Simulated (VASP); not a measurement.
# ZnSe (F-43m) in VASP: vibrations by perturbation theory with PBE

Aim: the vibrations by perturbation theory of ZnSe with PBE.

Everything below comes from runs of VASP 6.6.1. Logs are shortened: lines on timing, memory, paths and dates and some standing lists are left out, and cuts for length are marked.

### Step 1. The cell of the first run

The structure is cubic, space group F-43m (No. 216). The conventional cell has a = 5.733 Å, b = 5.733 Å, c = 5.733 Å, α = 90.00°, β = 90.00°, γ = 90.00°. Within 3.3 Å of Zn (site symmetry -43m) lie 4 Se at 2.48 Å. Se (site symmetry -43m) has 4 Zn at 2.48 Å within 3.3 Å.

### Step 2. Vibrations by perturbation theory, PBE

File INCAR:

```
SYSTEM = ZnSe
ALGO = Normal
EDIFF = 1E-8
ENCUT = 500
GGA = PE
GGA_COMPAT = .False.
IBRION = 8
ISIF = 2
ISMEAR = 0
LASPH = .True.
LCHARG = .False.
LREAL = .False.
LWAVE = .False.
NBANDS = 16
NELM = 120
NSW = 1
PREC = Accurate
SIGMA = 0.01
```

File KPOINTS:

```
k-points
0
Gamma
  8 8 8
  0 0 0
```

File POSCAR:

```
ZnSe
1.0
    0.0000000000      2.8664304618      2.8664304618
    2.8664304618      0.0000000000      2.8664304618
    2.8664304618      2.8664304618      0.0000000000
Zn Se
1 1
Direct
    0.0000000000      0.0000000000      0.0000000000
    0.2500000000      0.2500000000      0.2500000000
```

Potentials or basis: VASP PAW PBE potentials, release 64 (Zn, Se).

The run is started by

```
> cat potpaw_PBE.64/Zn/POTCAR potpaw_PBE.64/Se/POTCAR > POTCAR
> mpirun -np 1 vasp_std > vasp.out
```

OUTCAR:

```text
SYSTEM = ZnSe
   EDIFF = 1E-8
   ENCUT = 500
   GGA = PE
   IBRION = 8
   ISIF = 2
   ISMEAR = 0
   LASPH = .True.
   LREAL = .False.
   NELM = 120
   NSW = 1
   PREC = Accurate

 ion  position               nearest neighbor table
   1  0.000  0.000  0.000-   2 2.48   2 2.48   2 2.48   2 2.48
   2  0.250  0.250  0.250-   1 2.48   1 2.48   1 2.48   1 2.48

  LATTYP: Found a face centered cubic cell.
 ALAT       =     5.7328609236

  Lattice vectors:

 A1 = (   0.0000000000,   2.8664304618,   2.8664304618)
 A2 = (   2.8664304618,   0.0000000000,   2.8664304618)
 A3 = (   2.8664304618,   2.8664304618,   0.0000000000)

Analysis of symmetry for initial positions (statically):
=====================================================================
 Subroutine PRICEL returns:
 Original cell was already a primitive cell.

 Routine SETGRP: Setting up the symmetry group for a
 face centered cubic supercell.

 Subroutine GETGRP returns: Found 24 space group operations
 (whereof 24 operations were pure point group operations)
 out of a pool of 48 trial point group operations.

The static configuration has the point symmetry T_d .

Analysis of symmetry for dynamics (positions and initial velocities):
=====================================================================
 Subroutine PRICEL returns:
 Original cell was already a primitive cell.

 Routine SETGRP: Setting up the symmetry group for a
 face centered cubic supercell.

 Subroutine GETGRP returns: Found 24 space group operations
 (whereof 24 operations were pure point group operations)
 out of a pool of 48 trial point group operations.

The dynamic configuration has the point symmetry T_d .

 Subroutine INISYM returns: Found 24 space group operations
 (whereof 24 operations are pure point group operations),
 and found     1 'primitive' translations

----------------------------------------------------------------------------------------

                                     Primitive cell

  volume of cell :      47.1036

  direct lattice vectors                    reciprocal lattice vectors
     0.000000000  2.866430462  2.866430462    -0.174432977  0.174432977  0.174432977
     2.866430462  0.000000000  2.866430462     0.174432977 -0.174432977  0.174432977
     2.866430462  2.866430462  0.000000000     0.174432977  0.174432977 -0.174432977

  length of vectors
     4.053744835  4.053744835  4.053744835     0.302126779  0.302126779  0.302126779

  position of ions in fractional coordinates (direct lattice)
     0.000000000  0.000000000  0.000000000
     0.250000000  0.250000000  0.250000000

  ion indices of the primitive-cell ions
   primitive index   ion index
                 1           1
                 2           2

----------------------------------------------------------------------------------------

 KPOINTS: k-points

Automatic generation of k-mesh.
 Grid dimensions read from file:
 generate k-points for:    8    8    8

 Generating k-lattice:

  Cartesian coordinates                     Fractional coordinates (reciprocal lattice)
    -0.021804122  0.021804122  0.021804122     0.125000000  0.000000000  0.000000000
     0.021804122 -0.021804122  0.021804122     0.000000000  0.125000000  0.000000000
     0.021804122  0.021804122 -0.021804122     0.000000000  0.000000000  0.125000000

  Length of vectors
     0.037765847  0.037765847  0.037765847

  Shift w.r.t. Gamma in fractional coordinates (k-lattice)
     0.000000000  0.000000000  0.000000000

 Subroutine IBZKPT returns following result:
 ===========================================

 Found     29 irreducible k-points:

 Following reciprocal coordinates:
            Coordinates               Weight
  0.000000  0.000000  0.000000      1.000000
  0.125000  0.000000  0.000000      8.000000
  0.250000  0.000000  0.000000      8.000000
  0.375000  0.000000  0.000000      8.000000
  0.500000  0.000000  0.000000      4.000000
  0.125000  0.125000  0.000000      6.000000
[... 16 lines left out ...]
  0.500000  0.250000  0.125000     48.000000
 -0.375000  0.250000  0.125000     24.000000
 [... further k-points ...]
   k-points           NKPTS =     29   k-points in BZ     NKDIM =     29   number of bands    NBANDS=     16
   number of dos      NEDOS =    301   number of ions     NIONS =      2
   total plane-waves  NPLWV =  27000
   dimension x,y,z NGX =    30 NGY =   30 NGZ =   30
   dimension x,y,z NGXF=    60 NGYF=   60 NGZF=   60
   ions per type =               1   1
   NGX,Y,Z   is equivalent  to a cutoff of  12.30, 12.30, 12.30 a.u.
   NGXF,Y,Z  is equivalent  to a cutoff of  24.61, 24.61, 24.61 a.u.
 SYSTEM =  ZnSe
   PREC   = accura    normal or accurate (medium, high low for compatibility)
   ISTART =      0    job   : 0-new  1-cont  2-samecut
   ICHARG =      2    charge: 1-file 2-atom 10-const
   ISPIN  =      1    spin polarized calculation?
   LNONCOLLINEAR =      F non collinear calculations
   LSORBIT =      F    spin-orbit coupling
   LASPH  =      T    aspherical Exc in radial PAW
   ENCUT  =  500.0 eV  36.75 Ry    6.06 a.u.   7.39  7.39  7.39*2*pi/ulx,y,z
   NELM   =    120;   NELMIN=  2; NELMDL= -5     # of ELM steps
   EDIFF  = 0.1E-07   stopping-criterion for ELM
   LREAL  =      F    real-space projection
   EDIFFG = 0.1E-06   stopping-criterion for IOM
   NSW    =      1    number of steps for IOM
   IBRION =      8    ionic relax: 0-MD 1-quasi-New 2-CG
   NFREE  =      0    steps in history (QN), initial steepest desc. (CG)
   ISIF   =      2    stress and relaxation
   ISYM   =      2    0-nonsym 1-usesym 2-fastsym
   POTIM  = 0.5000    time-step for ionic-motion
   TEBEG  =    0.0;   TEEND  =   0.0 temperature during run
   PSTRESS=    0.0 pullay stress
   NELECT =      18.0000    total number of electrons
   NUPDOWN=      -1.0000    fix difference up-down
   EMIN   =  10.00;   EMAX   =-10.00  energy-range for DOS
   EFERMI =   0.00;   METHOD = LEGACY
   ISMEAR =     0;   SIGMA  =   0.01  broadening in eV -4-tet -1-fermi 0-gaus
   EFERMI_NEDOS =   21; number of points for ismear=-14 and -15
   IALGO  =     38    algorithm
   IMIX   =      4    mixing-type and parameters
     AMIX     =   0.40;   BMIX     =  1.00
     AMIX_MAG =   1.60;   BMIX_MAG =  1.00
  volume/ion in A,a.u.               =      23.55       158.94
  Fermi-wavevector in a.u.,A,eV,Ry     =   1.187994  2.244983 19.202308  1.411330
  Thomas-Fermi vector in A             =   2.324133
   LORBIT       =      0    0 simple, 1 ext, 2 COOP (PROOUT), +10 PAW based schemes
   GGA     = PE    functional components
   LHFCALC =     F    Hartree Fock is set to
   AEXX    =    0.0000 exact exchange contribution
   IVDW    =     0    specifies the selected vdW correction
   LEPSILON=     F    determine dielectric tensor
   LRPA    =     F    only Hartree local field effects (RPA)
 non-spin polarized calculation
 Gauss-broadening in eV      SIGMA  =   0.01
  energy-cutoff  :      500.00
  volume of cell :       47.10
 maximum number of plane-waves:      1243
 NGX is ok and might be reduce to    30

--------------------------------------- Ionic step        1  -------------------------------------------

 number of electron      18.0000017 magnetization

 Free energy of the ion-electron system (eV)
  ---------------------------------------------------
  ext. energy  EPLUGINS =         0.00000000
  ---------------------------------------------------
  free energy    TOTEN  =        -6.03233179 eV

  energy without entropy =       -6.03233179  energy(sigma->0) =       -6.03233179

 E-fermi :   1.4105     XC(G=0):  -9.1656

 val. band max:        1.3246899950   @ k =   0.0000   0.0000   0.0000
 cond. band min:       2.4781765775   @ k =   0.0000   0.0000   0.0000
 fundamental gap:      1.1534865825
 Fermi energy:         1.4104573725

 k-point     1 :       0.0000    0.0000    0.0000
  band No.  band energies     occupation
      1     -11.7201      2.00000
      2      -5.1023      2.00000
      3      -5.1023      2.00000
      4      -5.1023      2.00000
      5      -4.7629      2.00000
      6      -4.7629      2.00000
[... 433 lines left out ...]
      3      -4.9719      2.00000
      4      -4.7899      2.00000
      5      -4.7560      2.00000
      6      -4.5694      2.00000
[... 8 lines left out ...]
     15      13.9460      0.00000
     16      14.7367      0.00000

 [... further k-points ...]
[... 5 lines left out ...]
  --------------------------------------------------------------------------------------
  -------------------------------------------------------------------------------------
  Total        0.0585938      0.0585938      0.0585938     -0.0000000     -0.0000000     -0.0000000
  in kB        1.9930045      1.9930045      1.9930045     -0.0000000     -0.0000000     -0.0000000
  external PRESSURE =       1.9930045 kB  Pullay stress =       0.0000000 kB

 VOLUME and BASIS-vectors are now :
 -----------------------------------------------------------------------------
  energy-cutoff  :      500.00
  volume of cell :       47.10
      direct lattice vectors                 reciprocal lattice vectors
     0.000000000  2.866430462  2.866430462    -0.174432977  0.174432977  0.174432977
     2.866430462  0.000000000  2.866430462     0.174432977 -0.174432977  0.174432977
     2.866430462  2.866430462  0.000000000     0.174432977  0.174432977 -0.174432977

 POSITION                                       TOTAL-FORCE (eV/Angst)
 -----------------------------------------------------------------------------------
      0.00000      0.00000      0.00000        -0.000000     -0.000000     -0.000000
      1.43322      1.43322      1.43322         0.000000      0.000000      0.000000
 -----------------------------------------------------------------------------------
    total drift:                               -0.000000     -0.000000     -0.000001

  FREE ENERGIE OF THE ION-ELECTRON SYSTEM (eV)
  ---------------------------------------------------
  free  energy   TOTEN  =        -6.0323317892 eV

  energy  without entropy=       -6.0323317892  energy(sigma->0) =       -6.03233179

[... ionic steps 2 to 3 ...]

--------------------------------------- Ionic step        4  -------------------------------------------

------------------------ aborting loop because EDIFF is reached ----------------------------------------

[... ionic steps 5 to 6 ...]

--------------------------------------- Ionic step        7  -------------------------------------------

 Free energy of the ion-electron system (eV)
  ---------------------------------------------------
  ---------------------------------------------------
  free energy    TOTEN  =        -0.08273335 eV

  energy without entropy =       -0.08273335

------------------------ aborting loop because EDIFF is reached ----------------------------------------

 INTERNAL STRAIN TENSOR  FOR ION    2  DIRECTION 1   (eV/Angst):
 -----------------------------------------------------------------------------
     0.01087  0.00000  0.00000
     0.00000 -0.00007 -4.51866
     0.00000 -4.51866 -0.00007

 INTERNAL STRAIN TENSOR FOR ION    2 for displacements in x,y,z  (eV/Angst):
          X           Y           Z          XY          YZ          ZX
  --------------------------------------------------------------------------------
  x    -0.00000    -0.00000    -0.00000     0.00000    -4.51866     0.00000
  y    -0.00000     0.00000    -0.00000     0.00000     0.00000    -4.51866
  z    -0.00000    -0.00000    -0.00000    -4.51866     0.00000     0.00000

 SECOND DERIVATIVES (NOT SYMMETRIZED)
 ------------------------------------
               1X          1Y          1Z          2X          2Y          2Z
  1X    -5.107123    0.000000    0.000000    5.107123    0.000000    0.000000
  1Y     0.000000   -5.107123    0.000000    0.000000    5.107123    0.000000
  1Z     0.000000    0.000000   -5.107123    0.000000    0.000000    5.107123
  2X     5.070544    0.000000    0.000000   -5.070544    0.000000    0.000000
  2Y     0.000000    5.070544    0.000000    0.000000   -5.070544    0.000000
  2Z     0.000000    0.000000    5.070544    0.000000    0.000000   -5.070544

 Eigenvectors and eigenvalues of the dynamical matrix
 ----------------------------------------------------

   1 f  =    5.897705 THz    37.056374 2PiTHz  196.726264 cm-1    24.390937 meV
             X         Y         Z           dx          dy          dz
      0.000000  0.000000  0.000000     0.740800    0.000000    0.000000
      1.433215  1.433215  1.433215    -0.671726    0.000000    0.000000
[... 21 lines left out ...]
   6 f/i=    0.010548 THz     0.066273 2PiTHz    0.351832 cm-1     0.043622 meV
             X         Y         Z           dx          dy          dz
      0.000000  0.000000  0.000000     0.110889    0.324856    0.577398
      1.433215  1.433215  1.433215     0.122292    0.358261    0.636771

--------------------------------------------------------------------------------------------------------

 ELASTIC MODULI CONTR FROM IONIC RELAXATION (kBar)
 Direction    XX          YY          ZZ          XY          YZ          ZX
 --------------------------------------------------------------------------------
 XX          -0.0000      0.0000      0.0000      0.0000     -0.0000     -0.0000
 YY           0.0000     -0.0000      0.0000      0.0000      0.0000      0.0000
 ZZ           0.0000      0.0000     -0.0000     -0.0000      0.0000     -0.0000
 XY           0.0000      0.0000     -0.0000   -136.7977      0.0000      0.0000
 YZ          -0.0000      0.0000      0.0000      0.0000   -136.7977      0.0000
 ZX          -0.0000      0.0000     -0.0000      0.0000      0.0000   -136.7977
 --------------------------------------------------------------------------------
```

Wall time 5.8 min (1 thread of Intel Xeon (Emerald Rapids), shared host); peak memory 0.32 GiB.

What came out:

```
Highest phonon frequency at Γ, LO-TO splitting left out : 197 cm⁻¹
```

Phonon frequencies in cm⁻¹ (negative: imaginary):
```
              q point        frequencies
(0.000, 0.000, 0.000)  0 0 0 197 197 197
```
